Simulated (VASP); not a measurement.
# CoPtO2 (P-1) in VASP: single point with PBEsol

Aim: the single point of CoPtO2 with PBEsol.

Everything below comes from runs of VASP 6.6.1. Logs are shortened: lines on timing, memory, paths and dates and some standing lists are left out, and cuts for length are marked.

## Step 1: The cell of the first run

The typed cell holds 12 atoms: a = 2.810 Å, b = 2.810 Å, c = 17.753 Å, α = 92.29°, β = 85.43°, γ = 120.00°.

## Step 2: Single point, PBEsol (shear of c along a, cell held: +8.0 %, then relaxed in part)

Input file INCAR:

```
SYSTEM = CoPtO2
PREC = Accurate ; ENCUT = 520
EDIFF = 1E-6 ; ISMEAR = 0
SIGMA = 0.1 ; LREAL = .False.
LASPH = .True. ; NELM = 80
ALGO = Normal ; ISIF = 2
LWAVE = .False. ; LCHARG = .False.
GGA = PS ; NBANDS = 58
```

Input file KPOINTS:

```
Automatic mesh
0
Gamma
  12 12 2
  0 0 0
```

Input file POSCAR:

```
CoPtO2
1.0
    2.8101831228      0.0000000000      0.0000000000
   -1.4050915614      2.4336899736      0.0000000000
    1.4157295605      0.0000000000     17.6966195064
Co Pt O
3 3 6
Direct
    0.6666666667      0.3333333333      0.8333333333
    0.3333333333      0.6666666667      0.1666666667
    0.0000000000      0.0000000000      0.5000000000
    0.0000000000      0.0000000000      0.0000000000
    0.6666666667      0.3333333333      0.3333333333
    0.3333333333      0.6666666667      0.6666666667
   -0.0192315872     -0.0002744552      0.8878890481
    0.3525649206      0.6669411219      0.7787776185
    0.6474350794      0.3330588781      0.2212223815
    0.0192315872      0.0002744552      0.1121109519
    0.3141017461      0.6663922114      0.5545557148
    0.6858982539      0.3336077886      0.4454442852
```

Potentials or basis: VASP PAW PBE potentials, release 64 (Co, Pt, O).

Launch:

```
$ cat potpaw_PBE.64/Co/POTCAR potpaw_PBE.64/Pt/POTCAR potpaw_PBE.64/O/POTCAR > POTCAR
$ mpirun -np 1 vasp_std > vasp.out
```

OUTCAR:

```text
SYSTEM = CoPtO2
   PREC = Accurate
   ENCUT = 520
   EDIFF = 1E-6
   ISMEAR = 0
   LREAL = .False.
   LASPH = .True.
   NELM = 80
   ISIF = 2
   GGA = PS

 ion  position               nearest neighbor table
   1  0.667  0.333  0.833-   7 1.87   8 1.87   8 1.89   7 1.89   7 1.91   8 1.91   6 3.27   4 3.27

   2  0.333  0.667  0.167-  10 1.87   9 1.87   9 1.89  10 1.89  10 1.91   9 1.91   5 3.27   4 3.27

   3  0.000  0.000  0.500-  12 1.87  11 1.87  12 1.89  11 1.89  11 1.91  12 1.91   6 3.27   5 3.27

   4  0.000  0.000  0.000-   7 2.00  10 2.00   1 3.27   2 3.27
   5  0.667  0.333  0.333-   9 2.00  12 2.00   2 3.27   3 3.27
   6  0.333  0.667  0.667-   8 2.00  11 2.00   1 3.27   3 3.27
   7  0.981  1.000  0.888-   1 1.87   1 1.89   1 1.91   4 2.00
   8  0.353  0.667  0.779-   1 1.87   1 1.89   1 1.91   6 2.00
   9  0.647  0.333  0.221-   2 1.87   2 1.89   2 1.91   5 2.00
  10  0.019  0.000  0.112-   2 1.87   2 1.89   2 1.91   4 2.00
  11  0.314  0.666  0.555-   3 1.87   3 1.89   3 1.91   6 2.00
  12  0.686  0.334  0.445-   3 1.87   3 1.89   3 1.91   5 2.00

  LATTYP: Found a base centered monoclinic cell.
 ALAT       =     2.8101831228
 B/A-ratio  =     1.7320508075
 C/A-ratio  =     6.3168390119
 COS(beta)  =    -0.0785542391

  Lattice vectors:

 A1 = (   1.4050915614,  -2.4336899736,   0.0000000000)
 A2 = (   1.4050915614,   2.4336899736,   0.0000000000)
 A3 = (  -1.3944535623,   0.0000000000,  17.6966195064)

Analysis of symmetry for initial positions (statically):
=====================================================================
 Subroutine PRICEL returns following result:

  LATTYP: Found a triclinic cell.
 ALAT       =     4.8673799480
 B/A-ratio  =     0.5773502691
 C/A-ratio  =     1.2826676867
 COS(alpha) =     0.0377937206
 COS(beta)  =     0.1953981701
 COS(gamma) =     0.8660254038

  Lattice vectors:

 A1 = (  -4.2152746848,   2.4336899741,   0.0000000035)
 A2 = (  -1.4050915614,   2.4336899736,   0.0000000000)
 A3 = (  -1.8770014153,  -0.8112299909,  -5.8988731664)

   3 primitive cells build up your supercell.

 Routine SETGRP: Setting up the symmetry group for a
 base centered monoclinic supercell.

 Subroutine GETGRP returns: Found  2 space group operations
 (whereof  2 operations were pure point group operations)
 out of a pool of  4 trial point group operations.

The static configuration has the point symmetry S_2 .

Analysis of symmetry for dynamics (positions and initial velocities):
=====================================================================
 Subroutine PRICEL returns following result:

  LATTYP: Found a triclinic cell.
 ALAT       =     4.8673799480
 B/A-ratio  =     0.5773502691
 C/A-ratio  =     1.2826676867
 COS(alpha) =     0.0377937206
 COS(beta)  =     0.1953981701
 COS(gamma) =     0.8660254038

  Lattice vectors:

 A1 = (  -4.2152746848,   2.4336899741,   0.0000000035)
 A2 = (  -1.4050915614,   2.4336899736,   0.0000000000)
 A3 = (  -1.8770014153,  -0.8112299909,  -5.8988731664)

   3 primitive cells build up your supercell.

 Routine SETGRP: Setting up the symmetry group for a
 base centered monoclinic supercell.

 Subroutine GETGRP returns: Found  2 space group operations
 (whereof  2 operations were pure point group operations)
 out of a pool of  4 trial point group operations.

The dynamic configuration has the point symmetry S_2 .

 Subroutine INISYM returns: Found  2 space group operations
 (whereof  2 operations are pure point group operations),
 and found     3 'primitive' translations

----------------------------------------------------------------------------------------

                                     Primitive cell

  volume of cell :      40.3431

  direct lattice vectors                    reciprocal lattice vectors
    -4.215274685  2.433689974  0.000000004    -0.355848696 -0.205449340  0.141483831
    -1.405091561  2.433689974  0.000000000     0.355848696  0.616348021 -0.197991798
    -1.877001415 -0.811229991 -5.898873166    -0.000000000 -0.000000000 -0.169523902

  length of vectors
     4.867379948  2.810183123  6.243230978     0.434574965  0.738724529  0.169523902

  position of ions in fractional coordinates (direct lattice)
     0.000000000  0.500000000  0.500000000
     0.000000000  0.000000000  0.000000000
     0.795009684  0.316826813  0.336332855
     0.204990317  0.683173186  0.663667144

  ion indices of the primitive-cell ions
   primitive index   ion index
                 1           1
                 2           4
                 3           9
                 4          12

----------------------------------------------------------------------------------------

 KPOINTS: Automatic mesh

Automatic generation of k-mesh.
 Grid dimensions read from file:
 generate k-points for:   12   12    2

 Generating k-lattice:

  Cartesian coordinates                     Fractional coordinates (reciprocal lattice)
     0.029654058  0.017120778 -0.002372325     0.083333333  0.000000000  0.000000000
     0.000000000  0.034241557  0.000000000     0.000000000  0.083333333  0.000000000
     0.000000000  0.000000000  0.028253984     0.000000000  0.000000000  0.500000000

  Length of vectors
     0.034323638  0.034241557  0.028253984

  Shift w.r.t. Gamma in fractional coordinates (k-lattice)
     0.000000000  0.000000000  0.000000000

 Subroutine IBZKPT returns following result:
 ===========================================

 Found    148 irreducible k-points:

 Following reciprocal coordinates:
            Coordinates               Weight
  0.000000  0.000000  0.000000      1.000000
  0.083333  0.000000  0.000000      2.000000
 -0.083333  0.083333 -0.000000      2.000000
  0.166667  0.000000  0.000000      2.000000
 -0.166667  0.166667 -0.000000      2.000000
  0.250000  0.000000  0.000000      2.000000
[... 16 lines left out ...]
  0.416667  0.083333  0.000000      2.000000
 -0.416667  0.500000  0.000000      2.000000
 [... further k-points ...]
   k-points           NKPTS =    148   k-points in BZ     NKDIM =    148   number of bands    NBANDS=     58
   number of dos      NEDOS =    301   number of ions     NIONS =     12
   total plane-waves  NPLWV =  80640
   dimension x,y,z NGX =    24 NGY =   24 NGZ =  140
   dimension x,y,z NGXF=    48 NGYF=   48 NGZF=  280
   ions per type =               3   3   6
   NGX,Y,Z   is equivalent  to a cutoff of  14.20, 14.20, 13.11 a.u.
   NGXF,Y,Z  is equivalent  to a cutoff of  28.40, 28.40, 26.22 a.u.
 SYSTEM =  CoPtO2
   PREC   = accura    normal or accurate (medium, high low for compatibility)
   ISTART =      0    job   : 0-new  1-cont  2-samecut
   ICHARG =      2    charge: 1-file 2-atom 10-const
   ISPIN  =      1    spin polarized calculation?
   LNONCOLLINEAR =      F non collinear calculations
   LSORBIT =      F    spin-orbit coupling
   LASPH  =      T    aspherical Exc in radial PAW
   ENCUT  =  520.0 eV  38.22 Ry    6.18 a.u.   5.23  5.23 33.01*2*pi/ulx,y,z
   NELM   =     80;   NELMIN=  2; NELMDL= -5     # of ELM steps
   EDIFF  = 0.1E-05   stopping-criterion for ELM
   LREAL  =      F    real-space projection
   EDIFFG = 0.1E-04   stopping-criterion for IOM
   NSW    =      0    number of steps for IOM
   IBRION =     -1    ionic relax: 0-MD 1-quasi-New 2-CG
   NFREE  =      0    steps in history (QN), initial steepest desc. (CG)
   ISIF   =      2    stress and relaxation
   ISYM   =      2    0-nonsym 1-usesym 2-fastsym
   POTIM  = 0.5000    time-step for ionic-motion
   TEBEG  =    0.0;   TEEND  =   0.0 temperature during run
   PSTRESS=    0.0 pullay stress
   NELECT =      93.0000    total number of electrons
   NUPDOWN=      -1.0000    fix difference up-down
   EMIN   =  10.00;   EMAX   =-10.00  energy-range for DOS
   EFERMI =   0.00;   METHOD = LEGACY
   ISMEAR =     0;   SIGMA  =   0.10  broadening in eV -4-tet -1-fermi 0-gaus
   EFERMI_NEDOS =   21; number of points for ismear=-14 and -15
   IALGO  =     38    algorithm
   IMIX   =      4    mixing-type and parameters
     AMIX     =   0.40;   BMIX     =  1.00
     AMIX_MAG =   1.60;   BMIX_MAG =  1.00
  volume/ion in A,a.u.               =      10.09        68.06
  Fermi-wavevector in a.u.,A,eV,Ry     =   1.499475  2.833596 30.591663  2.248424
  Thomas-Fermi vector in A             =   2.611100
   LORBIT       =      0    0 simple, 1 ext, 2 COOP (PROOUT), +10 PAW based schemes
   GGA     = PS    functional components
   LHFCALC =     F    Hartree Fock is set to
   AEXX    =    0.0000 exact exchange contribution
   IVDW    =     0    specifies the selected vdW correction
   LEPSILON=     F    determine dielectric tensor
   LRPA    =     F    only Hartree local field effects (RPA)
 non-spin polarized calculation
 Gauss-broadening in eV      SIGMA  =   0.10
  energy-cutoff  :      520.00
  volume of cell :      121.03
 maximum number of plane-waves:      3292
 NGX is ok and might be reduce to    24
   NGX = 11   NGY = 11   NGZ = 65

 number of electron      93.0000004 magnetization

 Free energy of the ion-electron system (eV)
  ---------------------------------------------------
  ext. energy  EPLUGINS =         0.00000000
  ---------------------------------------------------
  free energy    TOTEN  =       -85.97679876 eV

  energy without entropy =      -85.95657041  energy(sigma->0) =      -85.96668458

 E-fermi :   8.9259     XC(G=0): -13.0379

 val. band max:        8.9238333705   @ k =  -0.4167   0.0833   0.0000
 cond. band min:       8.9319505255   @ k =   0.3333   0.0833   0.5000
 fundamental gap:      0.0081171551
 Fermi energy:         8.9259246945

 k-point     1 :       0.0000    0.0000    0.0000
  band No.  band energies     occupation
      1     -12.8441      2.00000
      2     -12.6728      2.00000
      3     -12.6728      2.00000
      4     -11.1372      2.00000
      5     -11.1372      2.00000
      6     -10.8502      2.00000
[... 50 lines left out ...]
     57      12.2505      0.00000
     58      13.9160      0.00000

 k-point     2 :       0.0833    0.0000    0.0000
  band No.  band energies     occupation
      1     -12.7607      2.00000
      2     -12.5932      2.00000
      3     -12.5850      2.00000
      4     -11.1279      2.00000
      5     -11.1164      2.00000
      6     -10.8405      2.00000
[... 50 lines left out ...]
     57      12.4116      0.00000
     58      14.2567      0.00000

 k-point     3 :      -0.0833    0.0833   -0.0000
  band No.  band energies     occupation
      1     -12.7615      2.00000
      2     -12.5946      2.00000
      3     -12.5853      2.00000
      4     -11.1271      2.00000
      5     -11.1142      2.00000
      6     -10.8388      2.00000
[... 1216 lines left out ...]
      3     -11.2054      2.00000
      4     -10.9533      2.00000
      5     -10.9503      2.00000
      6     -10.8382      2.00000
[... 50 lines left out ...]
     57      12.3590      0.00000
     58      16.3372      0.00000

 k-point    24 :      -0.4167    0.5000    0.0000
  band No.  band energies     occupation
      1     -11.2927      2.00000
      2     -11.2625      2.00000
      3     -11.1457      2.00000
      4     -11.0107      2.00000
      5     -10.8893      2.00000
      6     -10.8509      2.00000
[... 50 lines left out ...]
     57      12.3727      0.00000
     58      16.1849      0.00000

 [... further k-points ...]

------------------------ aborting loop because EDIFF is reached ----------------------------------------

  FORCE on cell =-STRESS in cart. coord.  units (eV):
  Direction    XX          YY          ZZ          XY          YZ          ZX
  --------------------------------------------------------------------------------------
  -------------------------------------------------------------------------------------
  Total       -0.5149384     -0.4021630      0.4807962      0.5624047     -0.0528133     -4.9954988
  in kB       -6.8167232     -5.3238089      6.3647515      7.4450789     -0.6991389    -66.1301116
  external PRESSURE =      -1.9252602 kB  Pullay stress =       0.0000000 kB

 VOLUME and BASIS-vectors are now :
 -----------------------------------------------------------------------------
  energy-cutoff  :      520.00
  volume of cell :      121.03
      direct lattice vectors                 reciprocal lattice vectors
     2.810183123  0.000000000  0.000000000     0.355848696  0.205449340 -0.028467896
    -1.405091561  2.433689974  0.000000000     0.000000000  0.410898681  0.000000000
     1.415729560  0.000000000 17.696619506     0.000000000  0.000000000  0.056507968

 POSITION                                       TOTAL-FORCE (eV/Angst)
 -----------------------------------------------------------------------------------
      2.58487      0.81123     14.74718        -0.000000     -0.000000     -0.000000
      0.23595      1.62246      2.94944        -0.000000     -0.000000     -0.000000
      0.70786      0.00000      8.84831        -0.000000     -0.000000     -0.000000
      0.00000      0.00000      0.00000        -0.000000     -0.000000     -0.000000
      1.87700      0.81123      5.89887        -0.000000     -0.000000     -0.000000
      0.94382      1.62246     11.79775        -0.000000     -0.000000     -0.000000
      2.60844      2.43302     15.71263        -0.006373     -0.001430     -0.010795
      1.15620      1.62313     13.78173         0.006373      0.001430      0.010795
      1.66462      0.81056      3.91489        -0.006373     -0.001430     -0.010795
      0.21238      0.00067      1.98398         0.006373      0.001430      0.010795
      0.73144      1.62179      9.81376        -0.006373     -0.001430     -0.010795
      2.08938      0.81190      7.88286         0.006373      0.001430      0.010795
 -----------------------------------------------------------------------------------
    total drift:                               -0.000000      0.000000      0.000000

  FREE ENERGIE OF THE ION-ELECTRON SYSTEM (eV)
  ---------------------------------------------------
  free  energy   TOTEN  =       -85.9767987638 eV

  energy  without entropy=      -85.9565704061  energy(sigma->0) =      -85.96668458
```

It took 17 min on 1 thread of Intel Xeon 6975P-C (Granite Rapids), shared host; peak memory 0.87 GiB.

Results:

- Free energy: -85.9768 eV
- Pressure: -0.2 GPa
- Largest force: 0.013 eV/Å
- Band gap on the k mesh: zero (an odd number of electrons rules out a gap without spin polarisation)

Forces in eV/Å, atoms in the order of the input:
```
Co   0.000  0.000  0.000
Co   0.000  0.000  0.000
Co   0.000  0.000  0.000
Pt   0.000  0.000  0.000
Pt   0.000  0.000  0.000
Pt   0.000  0.000  0.000
O   -0.006 -0.001 -0.011
O    0.006  0.001  0.011
O   -0.006 -0.001 -0.011
O    0.006  0.001  0.011
O   -0.006 -0.001 -0.011
O    0.006  0.001  0.011
```

Caveat: the cell differs from its parent crystal (shear of c along a, cell held: +8.0 %, then relaxed in part); the PAW data sets were made with another functional, which shifts forces and pressure a little; spin-orbit coupling is left out, which moves the levels of the heavy elements; an odd number of electrons without spin polarisation forces a metal; a magnetic or distorted state may lie lower; the run has no spin polarisation; semilocal functionals often make such compounds metallic where correlation or magnetic order opens a gap, which also shifts bond lengths. Spin polarisation is off, so any magnetic state and its effect on volume and gap are missing.
